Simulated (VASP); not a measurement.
Mn: single point with PBE

Crystal: Mn.

```
Mn
1.0
    -1.54858    1.54858    1.54858
     1.54858   -1.54858    1.54858
     1.54858    1.54858   -1.54858
Mn
1
Direct
  0.00000 0.00000 0.00000
```

```json
{"Program": "VASP 6.6.1", "Task": "single point", "Functional": "PBE", "Potentials or basis": "VASP PAW PBE potentials, release 64 (Mn_pv)", "Cutoff": "500 eV", "k mesh": "8 × 8 × 8", "Occupations": "fermi-dirac, width 0.1 eV", "Spin": "no spin polarisation", "Dipole correction": "no", "Further INCAR settings": "ALGO = Normal; EDIFF = 1e-06; NBANDS = 12"}
```

```json
{"Pressure": "-42.4 GPa"}
```

Levels at points of the mesh, in eV from the Fermi level:
```tsv
k point	band 4	band 5	band 6	band 7	band 8	band 9
(0.00, 0.00, 0.00)	-7.04	-1.00	-1.00	-1.00	0.25	0.25
(0.50, 0.00, 0.00)	-3.35	-1.91	0.21	0.41	0.52	1.21
(0.50, 0.50, 0.50)	-2.98	-2.98	0.99	0.99	0.99	8.32
```

Wall time 3.4 s on 1 thread of AMD EPYC 9R45 96-Core Processor (Zen 5), on a shared host, peak memory 0.09 GiB.

Caveat: the run has no spin polarisation. Spin polarisation is off, so any magnetic state and its effect on volume and gap are missing.
